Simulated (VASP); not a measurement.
# B3Ru (Fm-3m) in VASP: a series of runs, part 2 of 2

VASP 6.6.1.

### 3 Single point, PBE

This run uses another cell than the first one, of 8.48 Å³/atom.

Input file INCAR:

```
  PREC = Accurate
  ENCUT = 500
  EDIFF = 1E-6
  ISMEAR = 0
  SIGMA = 0.1
  LREAL = False
  LASPH = True
  NELM = 120
  ALGO = Normal
  ISIF = 2
  LWAVE = False
  LCHARG = False
  GGA = PE
  NBANDS = 20
  GGA_COMPAT = False
```

Input file KPOINTS:

```
regular mesh
0
Gamma
  6 6 6
```

Input file POSCAR:

```
B3Ru
1.0
    0.0000000000      2.5688362600      2.5688362600
    2.5688362600      0.0000000000      2.5688362600
    2.5688362600      2.5688362600      0.0000000000
B Ru
3 1
Direct
    0.2500000000      0.2500000000      0.2500000000
    0.7500000000      0.7500000000      0.7500000000
    0.5000000000      0.5000000000      0.5000000000
    0.0000000000      0.0000000000      0.0000000000
```

Potentials or basis: VASP PAW PBE potentials, release 64 (B, Ru_pv).

Run with:

```console
$ cat potpaw_PBE.64/B/POTCAR potpaw_PBE.64/Ru_pv/POTCAR > POTCAR
$ mpirun -np 1 vasp_std > vasp.out
```

OUTCAR:

```text
PREC = Accurate
   ENCUT = 500
   EDIFF = 1E-6
   ISMEAR = 0
   LREAL = False
   LASPH = True
   NELM = 120
   ISIF = 2
   GGA = PE

 ion  position               nearest neighbor table
   1  0.250  0.250  0.250-   4 2.22   4 2.22   4 2.22   4 2.22
   2  0.750  0.750  0.750-   4 2.22   4 2.22   4 2.22   4 2.22
   3  0.500  0.500  0.500-   4 2.57   4 2.57   4 2.57   4 2.57   4 2.57   4 2.57
   4  0.000  0.000  0.000-   1 2.22   2 2.22   2 2.22   2 2.22   2 2.22   1 2.22   1 2.22   1 2.22
                             3 2.57   3 2.57   3 2.57   3 2.57   3 2.57   3 2.57

  LATTYP: Found a face centered cubic cell.
 ALAT       =     5.1376725200

  Lattice vectors:

 A1 = (   0.0000000000,   2.5688362600,   2.5688362600)
 A2 = (   2.5688362600,   0.0000000000,   2.5688362600)
 A3 = (   2.5688362600,   2.5688362600,   0.0000000000)

Analysis of symmetry for initial positions (statically):
=====================================================================
 Subroutine PRICEL returns:
 Original cell was already a primitive cell.

 Routine SETGRP: Setting up the symmetry group for a
 face centered cubic supercell.

 Subroutine GETGRP returns: Found 48 space group operations
 (whereof 48 operations were pure point group operations)
 out of a pool of 48 trial point group operations.

The static configuration has the point symmetry O_h .

Analysis of symmetry for dynamics (positions and initial velocities):
=====================================================================
 Subroutine PRICEL returns:
 Original cell was already a primitive cell.

 Routine SETGRP: Setting up the symmetry group for a
 face centered cubic supercell.

 Subroutine GETGRP returns: Found 48 space group operations
 (whereof 48 operations were pure point group operations)
 out of a pool of 48 trial point group operations.

The dynamic configuration has the point symmetry O_h .

 Subroutine INISYM returns: Found 48 space group operations
 (whereof 48 operations are pure point group operations),
 and found     1 'primitive' translations

----------------------------------------------------------------------------------------

                                     Primitive cell

  volume of cell :      33.9031

  direct lattice vectors                    reciprocal lattice vectors
     0.000000000  2.568836260  2.568836260    -0.194640666  0.194640666  0.194640666
     2.568836260  0.000000000  2.568836260     0.194640666 -0.194640666  0.194640666
     2.568836260  2.568836260  0.000000000     0.194640666  0.194640666 -0.194640666

  length of vectors
     3.632883078  3.632883078  3.632883078     0.337127522  0.337127522  0.337127522

  position of ions in fractional coordinates (direct lattice)
     0.250000000  0.250000000  0.250000000
     0.750000000  0.750000000  0.750000000
     0.500000000  0.500000000  0.500000000
     0.000000000  0.000000000  0.000000000

  ion indices of the primitive-cell ions
   primitive index   ion index
                 1           1
                 2           2
                 3           3
                 4           4

----------------------------------------------------------------------------------------

 KPOINTS: regular mesh

Automatic generation of k-mesh.
 Grid dimensions read from file:
 generate k-points for:    6    6    6

 Generating k-lattice:

  Cartesian coordinates                     Fractional coordinates (reciprocal lattice)
    -0.032440111  0.032440111  0.032440111     0.166666667  0.000000000  0.000000000
     0.032440111 -0.032440111  0.032440111     0.000000000  0.166666667  0.000000000
     0.032440111  0.032440111 -0.032440111     0.000000000  0.000000000  0.166666667

  Length of vectors
     0.056187920  0.056187920  0.056187920

  Shift w.r.t. Gamma in fractional coordinates (k-lattice)
     0.000000000  0.000000000  0.000000000

 Subroutine IBZKPT returns following result:
 ===========================================

 Found     16 irreducible k-points:

 Following reciprocal coordinates:
            Coordinates               Weight
  0.000000  0.000000  0.000000      1.000000
  0.166667  0.000000  0.000000      8.000000
  0.333333  0.000000  0.000000      8.000000
  0.500000  0.000000  0.000000      4.000000
  0.166667  0.166667  0.000000      6.000000
  0.333333  0.166667  0.000000     24.000000
[... 8 lines left out ...]
 -0.333333  0.333333  0.166667     24.000000
 -0.333333  0.500000  0.166667     12.000000
   k-points           NKPTS =     16   k-points in BZ     NKDIM =     16   number of bands    NBANDS=     20
   number of dos      NEDOS =    301   number of ions     NIONS =      4
   total plane-waves  NPLWV =  21952
   dimension x,y,z NGX =    28 NGY =   28 NGZ =   28
   dimension x,y,z NGXF=    56 NGYF=   56 NGZF=   56
   ions per type =               3   1
   NGX,Y,Z   is equivalent  to a cutoff of  12.81, 12.81, 12.81 a.u.
   NGXF,Y,Z  is equivalent  to a cutoff of  25.63, 25.63, 25.63 a.u.
 SYSTEM =  unknown system
   PREC   = accura    normal or accurate (medium, high low for compatibility)
   ISTART =      0    job   : 0-new  1-cont  2-samecut
   ICHARG =      2    charge: 1-file 2-atom 10-const
   ISPIN  =      1    spin polarized calculation?
   LNONCOLLINEAR =      F non collinear calculations
   LSORBIT =      F    spin-orbit coupling
   LASPH  =      T    aspherical Exc in radial PAW
   ENCUT  =  500.0 eV  36.75 Ry    6.06 a.u.   6.62  6.62  6.62*2*pi/ulx,y,z
   NELM   =    120;   NELMIN=  2; NELMDL= -5     # of ELM steps
   EDIFF  = 0.1E-05   stopping-criterion for ELM
   LREAL  =      F    real-space projection
   EDIFFG = 0.1E-04   stopping-criterion for IOM
   NSW    =      0    number of steps for IOM
   IBRION =     -1    ionic relax: 0-MD 1-quasi-New 2-CG
   NFREE  =      0    steps in history (QN), initial steepest desc. (CG)
   ISIF   =      2    stress and relaxation
   ISYM   =      2    0-nonsym 1-usesym 2-fastsym
   POTIM  = 0.5000    time-step for ionic-motion
   TEBEG  =    0.0;   TEEND  =   0.0 temperature during run
   PSTRESS=    0.0 pullay stress
   NELECT =      23.0000    total number of electrons
   NUPDOWN=      -1.0000    fix difference up-down
   EMIN   =  10.00;   EMAX   =-10.00  energy-range for DOS
   EFERMI =   0.00;   METHOD = LEGACY
   ISMEAR =     0;   SIGMA  =   0.10  broadening in eV -4-tet -1-fermi 0-gaus
   EFERMI_NEDOS =   21; number of points for ismear=-14 and -15
   IALGO  =     38    algorithm
   IMIX   =      4    mixing-type and parameters
     AMIX     =   0.40;   BMIX     =  1.00
     AMIX_MAG =   1.60;   BMIX_MAG =  1.00
  volume/ion in A,a.u.               =       8.48        57.20
  Fermi-wavevector in a.u.,A,eV,Ry     =   1.438482  2.718336 28.153580  2.069230
  Thomas-Fermi vector in A             =   2.557444
   LORBIT       =      0    0 simple, 1 ext, 2 COOP (PROOUT), +10 PAW based schemes
   GGA     = PE    functional components
   LHFCALC =     F    Hartree Fock is set to
   AEXX    =    0.0000 exact exchange contribution
   IVDW    =     0    specifies the selected vdW correction
   LEPSILON=     F    determine dielectric tensor
   LRPA    =     F    only Hartree local field effects (RPA)
 non-spin polarized calculation
 Gauss-broadening in eV      SIGMA  =   0.10
  energy-cutoff  :      500.00
  volume of cell :       33.90
 maximum number of plane-waves:       881
 NGX is ok and might be reduce to    28

 number of electron      22.9999995 magnetization

 Free energy of the ion-electron system (eV)
  ---------------------------------------------------
  ext. energy  EPLUGINS =         0.00000000
  ---------------------------------------------------
  free energy    TOTEN  =       -24.61762891 eV

  energy without entropy =      -24.60138622  energy(sigma->0) =      -24.60950756

 E-fermi :  10.3878     XC(G=0): -13.1017

 val. band max:       10.3775420621   @ k =   0.3333   0.3333   0.0000
 cond. band min:      10.6374600931   @ k =   0.5000   0.1667   0.0000
 fundamental gap:      0.2599180309
 Fermi energy:        10.3878308653

 k-point     1 :       0.0000    0.0000    0.0000
  band No.  band energies     occupation
      1     -32.6320      2.00000
      2     -32.6320      2.00000
      3     -32.6320      2.00000
      4      -4.1181      2.00000
      5       4.1067      2.00000
      6       4.1067      2.00000
[... 357 lines left out ...]
     19      18.1838      0.00000
     20      18.2157      0.00000

------------------------ aborting loop because EDIFF is reached ----------------------------------------

  FORCE on cell =-STRESS in cart. coord.  units (eV):
  Direction    XX          YY          ZZ          XY          YZ          ZX
  --------------------------------------------------------------------------------------
  -------------------------------------------------------------------------------------
  Total       -0.9351287     -0.9351287     -0.9351287      0.0000000      0.0000000      0.0000000
  in kB      -44.1919043    -44.1919043    -44.1919043      0.0000000      0.0000000      0.0000000
  external PRESSURE =     -44.1919043 kB  Pullay stress =       0.0000000 kB

 VOLUME and BASIS-vectors are now :
 -----------------------------------------------------------------------------
  energy-cutoff  :      500.00
  volume of cell :       33.90
      direct lattice vectors                 reciprocal lattice vectors
     0.000000000  2.568836260  2.568836260    -0.194640666  0.194640666  0.194640666
     2.568836260  0.000000000  2.568836260     0.194640666 -0.194640666  0.194640666
     2.568836260  2.568836260  0.000000000     0.194640666  0.194640666 -0.194640666

 POSITION                                       TOTAL-FORCE (eV/Angst)
 -----------------------------------------------------------------------------------
      1.28442      1.28442      1.28442        -0.000000      0.000000     -0.000000
      3.85325      3.85325      3.85325        -0.000000      0.000000      0.000000
      2.56884      2.56884      2.56884         0.000000     -0.000000      0.000000
      0.00000      0.00000      0.00000         0.000000     -0.000000      0.000000
 -----------------------------------------------------------------------------------
    total drift:                               -0.000000     -0.000000      0.000000

  FREE ENERGIE OF THE ION-ELECTRON SYSTEM (eV)
  ---------------------------------------------------
  free  energy   TOTEN  =       -24.6176289064 eV

  energy  without entropy=      -24.6013862195  energy(sigma->0) =      -24.60950756
```

OSZICAR:

```text
N       E                     dE             d eps       ncg     rms          rms(c)
DAV:   1     0.151441323331E+03    0.15144E+03   -0.11771E+04   648   0.106E+03
DAV:   2    -0.213679806602E+02   -0.17281E+03   -0.16760E+03   744   0.312E+02
DAV:   3    -0.261629373142E+02   -0.47950E+01   -0.47215E+01   760   0.495E+01
DAV:   4    -0.262135305871E+02   -0.50593E-01   -0.50560E-01   684   0.466E+00
DAV:   5    -0.262149516902E+02   -0.14211E-02   -0.14210E-02   856   0.589E-01    0.239E+01
DAV:   6    -0.259954196333E+02    0.21953E+00   -0.22678E+01   656   0.315E+01    0.102E+01
DAV:   7    -0.246353941553E+02    0.13600E+01   -0.57784E+00   656   0.199E+01    0.602E+00
DAV:   8    -0.246206617595E+02    0.14732E-01   -0.99265E-02   668   0.197E+00    0.234E+00
DAV:   9    -0.246176241937E+02    0.30376E-02   -0.10199E-02   692   0.740E-01    0.109E-01
DAV:  10    -0.246176321728E+02   -0.79791E-05   -0.39238E-04   796   0.159E-01    0.601E-02
DAV:  11    -0.246176314520E+02    0.72079E-06   -0.20809E-05   776   0.328E-02    0.169E-02
DAV:  12    -0.246176290218E+02    0.24302E-05   -0.47498E-06   672   0.143E-02    0.413E-03
DAV:  13    -0.246176289064E+02    0.11535E-06   -0.32640E-07   324   0.472E-03
   1 F= -.24617629E+02 E0= -.24609508E+02  d E =-.162427E-01
```

stdout:

```text
POSCAR found type information on POSCAR B Ru
 POSCAR found :  2 types and       4 ions
 scaLAPACK will be used
 LDA part: xc-table for (Slater+PW92), standard interpolation
 POSCAR, INCAR and KPOINTS ok, starting setup
 FFT: planning ... GRIDC
 FFT: planning ... GRID_SOFT
 FFT: planning ... GRID
 WAVECAR not read
 entering main loop
```

Wall time 9.1 s (1 thread of Intel Xeon 8259CL, shared host); peak memory 0.16 GiB.

What came out:

| Item | Value |
| --- | --- |
| Free energy | -24.6176 eV |
| Pressure | -4.4 GPa |
| Band gap on the k mesh | zero (an odd number of electrons rules out a gap without spin polarisation) |

Caveat: the cell stands under tension; an odd number of electrons without spin polarisation forces a metal; a magnetic or distorted state may lie lower.

### 4 Relaxation of cell and atoms, PBE

This run uses another cell than the first one, of 8.48 Å³/atom.

Input file INCAR:

```
SYSTEM = B3Ru
PREC = Accurate
ENCUT = 500
EDIFF = 1E-7
ISMEAR = 0
SIGMA = 0.1
LREAL = .False.
LASPH = .True.
NELM = 120
ALGO = Normal
ISIF = 3
LWAVE = .False.
LCHARG = .False.
GGA = PE
IBRION = 2
NSW = 90
EDIFFG = -0.04
GGA_COMPAT = .False.
NELMIN = 4
```

Input file KPOINTS:

```
regular mesh
0
Gamma
  6 6 6
  0 0 0
```

POSCAR is that of step 3.

Run with:

```console
$ cat potpaw_PBE.64/B/POTCAR potpaw_PBE.64/Ru_pv/POTCAR > POTCAR
$ mpirun -np 1 vasp_std > vasp.out
```

It took 26 s on 1 thread of Intel Xeon 8259CL, shared host; peak memory 0.16 GiB.

The run converged. Its results:

| Property | Result |
| --- | --- |
| Free energy | -24.6258 eV |
| Relaxed volume | 8.33 Å³/atom |
| Relaxed cell | a = 3.612 Å, b = 3.612 Å, c = 3.612 Å, α = 60.00°, β = 60.00°, γ = 60.00° |
| Space group after relaxing (to 0.1 Å) | Fm-3m (No. 225) |
| Energy gained by relaxing | 2.0 meV/atom |
| Ionic steps | 3 |
| Pressure after relaxing | 0.0 GPa |
| Band gap on the k mesh | zero (an odd number of electrons rules out a gap without spin polarisation) |

The path:
| step | energy change (eV) | largest force (eV/Å) | pressure (GPa) | volume (Å³) |
| --- | --- | --- | --- | --- |
| 1 | 0.0000 | 0.0000 | -4.40 | 33.90 |
| 2 | -0.0006 | 0.0000 | 4.54 | 32.77 |
| 3 | -0.0082 | 0.0000 | 0.00 | 33.32 |

Final structure:
```cif
data_structure
_symmetry_space_group_name_H-M 'P 1'
_symmetry_Int_Tables_number 1
_cell_length_a 3.6120
_cell_length_b 3.6120
_cell_length_c 3.6120
_cell_angle_alpha 60.000
_cell_angle_beta 60.000
_cell_angle_gamma 60.000
_cell_volume 33.32
loop_
_atom_site_label
_atom_site_type_symbol
_atom_site_fract_x
_atom_site_fract_y
_atom_site_fract_z
_atom_site_occupancy
B1 B 0.25000 0.25000 0.25000 1
B2 B 0.75000 0.75000 0.75000 1
B3 B 0.50000 0.50000 0.50000 1
Ru1 Ru 0.00000 0.00000 0.00000 1
```

Levels at points of the mesh, in eV from the Fermi level:
```csv
k point,band 9,band 10,band 11,band 12,band 13,band 14,band 15
"(0.00, 0.00, 0.00)",-2.75,-1.24,-1.24,-1.24,-0.77,3.13,5.09
"(0.50, 0.00, 0.00)",-2.55,-2.55,-1.54,-0.53,-0.53,3.31,3.31
"(0.50, 0.50, 0.00)",-2.74,-2.74,-1.84,-1.46,2.10,4.64,5.81
```

Caveat: an odd number of electrons without spin polarisation forces a metal; a magnetic or distorted state may lie lower.

### 5 The runs side by side

```tsv
task	cell	gap on the mesh (eV)	pressure (GPa)
single point	a = 3.612 Å, angles 60.0°, 4 atoms	none	0.0
single point	a = 3.633 Å, angles 60.0°, 4 atoms	none	-4.4
relaxation of cell and atoms	relaxed from a = 3.633 Å, angles 60.0°, 4 atoms	none	0.0
```

Alike in all rows: level PBE; potentials or basis VASP PAW PBE potentials, release 64 (B, Ru_pv); no spin polarisation; k mesh 6 × 6 × 6; cutoff (eV) 500; smearing gaussian 0.1 eV.

Caveats: an odd number of electrons without spin polarisation forces a metal; a magnetic or distorted state may lie lower; the cell stands under tension (at least some runs).

Total energies depend on the potentials used, so only differences within one code and one set of settings carry meaning.

The gap in the log of VASP goes by the Fermi energy; the results here count the filled bands.